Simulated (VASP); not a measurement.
Runs of VASP 6.6.1 on Cu3Pd. The structure is that of space group Pm-3m (No. 221), or close to it. The cells are those of the table. 

```tsv
cell	smearing	further INCAR settings	gap on the mesh (eV)	pressure (GPa)
a = 3.655 Å, 4 atoms	fermi-dirac 0.15 eV	ALGO = Fast; EDIFF = 1e-07; NBANDS = 30	none	(a)
a = 3.679 Å, 4 atoms	fermi-dirac 0.15 eV	ALGO = Fast; EDIFF = 1e-07; NBANDS = 30	none	-2.9
a = 3.630 Å, 4 atoms	fermi-dirac 0.15 eV	ALGO = Fast; EDIFF = 1e-07; NBANDS = 30	none	4.3
a = 3.654 Å, 4 atoms	gaussian 0.1 eV	ALGO = Fast; EDIFF = 1e-06; NBANDS = 30	none	0.5
```

Alike in all rows: task single point; level PBEsol; potentials or basis VASP PAW PBE potentials, release 64 (Cu, Pd); no spin polarisation; k mesh 12 × 12 × 12; cutoff (eV) 520.

Task: Fill in the values left out.

Result: (a) 0.4.

Caveats: the PAW data sets were made with another functional, which shifts forces and pressure a little; the cell stands under pressure (at least some runs).

A k mesh can miss the band edges, and the runs leave out spin-orbit coupling on Pd.

A gap of «none» marks levels without a gap at the run's occupations.

Cost: 4 timed runs behind this (PBEsol single point; inputs of 4 atoms) took 2.3 to 2.7 min of wall time each, on one MPI rank of Intel Xeon 6975P-C (Granite Rapids). Launch command: `mpirun -np 1 vasp_std > vasp.out`. The hosts were shared, so the times are rough.
